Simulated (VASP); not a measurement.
Write the native input for VASP 6.6.1 that does the following.

```yaml
Task: single point
Functional: PBE
Potentials_or_basis: VASP PAW PBE potentials, release 64 (Ni, O)
Cutoff: 520 eV
k_mesh: 45 × 45 × 45
Occupations: fermi-dirac, width 0.0612256 eV
Spin: no spin polarisation
Dipole_correction: no
Further_INCAR_settings: ALGO = Normal; EDIFF = 1e-06; NBANDS = 15
```

The structure of NiO (rock salt type) lies in POSCAR:

```
NiO
1.0
    0.0000000000      2.0936043540      2.0936043540
    2.0936043540      0.0000000000      2.0936043540
    2.0936043540      2.0936043540      0.0000000000
Ni O
1 1
Direct
    0.0000000000      0.0000000000      0.0000000000
    0.5000000000      0.5000000000      0.5000000000
```

One way to write it, as run:

INCAR

```
SYSTEM = NiO
  PREC = Accurate
  ENCUT = 520
  EDIFF = 1E-6
  ISMEAR = -1
  SIGMA = 0.06122561905347299
  LREAL = .False.
  LASPH = .True.
  NELM = 100
  ALGO = Normal
  ISIF = 2
  LWAVE = .False.
  LCHARG = .False.
  GGA = PE
  NBANDS = 15
```

KPOINTS

```
Automatic mesh
0
Gamma
  45 45 45
  0 0 0
```

Potentials or basis: VASP PAW PBE potentials, release 64 (Ni, O).

The run is started by

```bash
$ cat potpaw_PBE.64/Ni/POTCAR potpaw_PBE.64/O/POTCAR > POTCAR
$ mpirun -np 1 vasp_std > vasp.out
```

Results of the run:

The pressure is -3.6 GPa. The band gap on the k mesh is zero (band 8 reaches 9.02 eV, above the bottom of band 9 at 6.24 eV).

Caveat: the run has no spin polarisation; semilocal functionals often make such compounds metallic where correlation or magnetic order opens a gap, which also shifts bond lengths.

Run time: 12 min on 1 thread of Oxide Virtual Turin-like Processor (shared host), peak memory 0.68 GiB.
